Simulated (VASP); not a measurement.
A run of VASP 6.6.1:

Contents of INCAR:

```
SYSTEM = TiSi
ALGO = Normal ; EDIFF = 1E-8
ENCUT = 400 ; GGA = PE
GGA_COMPAT = .False. ; ISIF = 2
ISMEAR = -1 ; LASPH = .True.
LCHARG = .False. ; LEFG = .True.
LREAL = .False. ; LWAVE = .False.
NBANDS = 15 ; NELM = 120
PREC = Accurate ; SIGMA = 0.05
```

File KPOINTS:

```
k-points
0
Gamma
  12 12 12
  0 0 0
```

File POSCAR:

```
TiSi
1.0
    0.0000000000      2.9428896552      2.9428896552
    2.9428896552      0.0000000000      2.9428896552
    2.9428896552      2.9428896552      0.0000000000
Ti Si
1 1
Direct
    0.0000000000      0.0000000000      0.0000000000
    0.2500000000      0.2500000000      0.2500000000
```

Potentials or basis: VASP PAW PBE potentials, release 64 (Ti_sv, Si).

Command:

```sh
$ cat potpaw_PBE.64/Ti_sv/POTCAR potpaw_PBE.64/Si/POTCAR > POTCAR
$ mpirun -np 1 vasp_std > vasp.out
```

Hardware: 1 thread of Intel Xeon 8481C (shared host).

Question: How long does it take, and how much memory?

Answer: It took 26 s on 1 thread of Intel Xeon 8481C, on a shared host, peak memory 0.18 GiB. Counts: scf iterations 19, k points 72.
